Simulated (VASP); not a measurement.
Write the native input for VASP 6.6.1 that does the following.

```
Task                    : density of states
Functional              : PBE
Potentials or basis     : VASP PAW PBE potentials, release 64 (Sn_d, O)
Cutoff                  : 520 eV
k mesh                  : 14 × 14 × 14
Occupations             : fermi-dirac, width 0.03 eV
Spin                    : no spin polarisation
Dipole correction       : no
k mesh for the DOS      : 21 × 21 × 21
Occupations for the DOS : tetrahedron
Further INCAR settings  : ALGO = Normal; EDIFF = 1e-07; NBANDS = 17
```

Crystal: SnO (rocksalt type).

```xyz
2
Lattice="0.0000 2.5590 2.5590 2.5590 0.0000 2.5590 2.5590 2.5590 0.0000" Properties=species:S:1:pos:R:3 pbc="T T T"
Sn    0.0000    0.0000    0.0000
O     2.5590    2.5590    2.5590
```

These files were run (other wordings do the same):

POSCAR

```
SnO
1.0
    0.0000000000      2.5589822715      2.5589822715
    2.5589822715      0.0000000000      2.5589822715
    2.5589822715      2.5589822715      0.0000000000
Sn O
1 1
Direct
    0.0000000000      0.0000000000      0.0000000000
    0.5000000000      0.5000000000      0.5000000000
```

INCAR.step1

```
SYSTEM = SnO
ALGO = Normal
EDIFF = 1E-7
ENCUT = 520
GGA = PE
ISIF = 2
ISMEAR = -1
LASPH = .TRUE.
LCHARG = .TRUE.
LREAL = .FALSE.
LWAVE = .FALSE.
NBANDS = 17
NELM = 100
PREC = Accurate
SIGMA = 0.03
```

KPOINTS.step1

```
k-points
0
G
  14 14 14
  0 0 0
```

INCAR.step2

```
SYSTEM = SnO
ALGO = Normal
EDIFF = 1E-7
ENCUT = 520
GGA = PE
ICHARG = 11
ISIF = 2
ISMEAR = -5
LASPH = .TRUE.
LCHARG = .FALSE.
LORBIT = 11
LREAL = .FALSE.
LWAVE = .FALSE.
NBANDS = 17
NEDOS = 1001
NELM = 100
PREC = Accurate
SIGMA = 0.03
```

KPOINTS.step2

```
k-points
0
G
  21 21 21
  0 0 0
```

Potentials or basis: VASP PAW PBE potentials, release 64 (Sn_d, O).

The run is started by

```console
$ cat potpaw_PBE.64/Sn_d/POTCAR potpaw_PBE.64/O/POTCAR > POTCAR
$ cp INCAR.step1 INCAR
$ cp KPOINTS.step1 KPOINTS
$ mpirun -np 1 vasp_std > vasp.out
$ cp INCAR.step2 INCAR
$ cp KPOINTS.step2 KPOINTS
$ mpirun -np 1 vasp_std > vasp.out
```

Results of the run:

- Valence electrons inside the program's atomic spheres: Sn 12.00; O 4.88

Caveat: spin-orbit coupling is left out, which moves the levels of the heavy elements.

Wall time 110 s on 1 thread of Intel(R) Xeon(R) 6975P-C (Granite Rapids) (shared host), peak memory 0.27 GiB.
